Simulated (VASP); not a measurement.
Wanted: the native input for a VASP 6.6.1 run.

- Task: single point
- Functional: LDA
- Potentials or basis: VASP PAW LDA potentials, release 64 (S)
- Cutoff: 500 eV
- k mesh: 6 × 6 × 4
- Occupations: methfessel-paxton, width 0.05 eV
- Spin: no spin polarisation
- Dipole correction: no
- Further INCAR settings: ALGO = Normal; EDIFF = 1e-06; NBANDS = 9

The structure of S lies in POSCAR:

```
S
1.0
    4.1055060000      0.0000000000      0.0000000000
    0.0000000000      4.1055060000      0.0000000000
    0.0000000000      0.0000000000      5.7975110000
S
1
Direct
    0.0000000000      0.0000000000      0.5000000000
```

One way to write it, as run:

INCAR

```
SYSTEM = S
PREC = Accurate ; ENCUT = 500
EDIFF = 1E-6 ; ISMEAR = 1
SIGMA = 0.05 ; LREAL = .False.
LASPH = .True. ; NELM = 120
ALGO = Normal ; ISIF = 2
LWAVE = .False. ; LCHARG = .True.
LELF = .True. ; LVHAR = .True.
NBANDS = 9 ; GGA_COMPAT = .False.
```

KPOINTS

```
Automatic mesh
0
Gamma
  6 6 4
  0 0 0
```

Potentials or basis: VASP PAW LDA potentials, release 64 (S).

Command:

```bash
$ cat potpaw_LDA.64/S/POTCAR > POTCAR
$ mpirun -np 1 vasp_std > vasp.out
```

Results of the run:

- Pressure: -2.1 GPa
- Band gap on the k mesh: zero (band 3 reaches -4.88 eV, above the bottom of band 4 at -5.14 eV)

Run time: 21 s on 1 thread of Intel Xeon 8259CL, with other jobs on the host, peak memory 0.16 GiB.
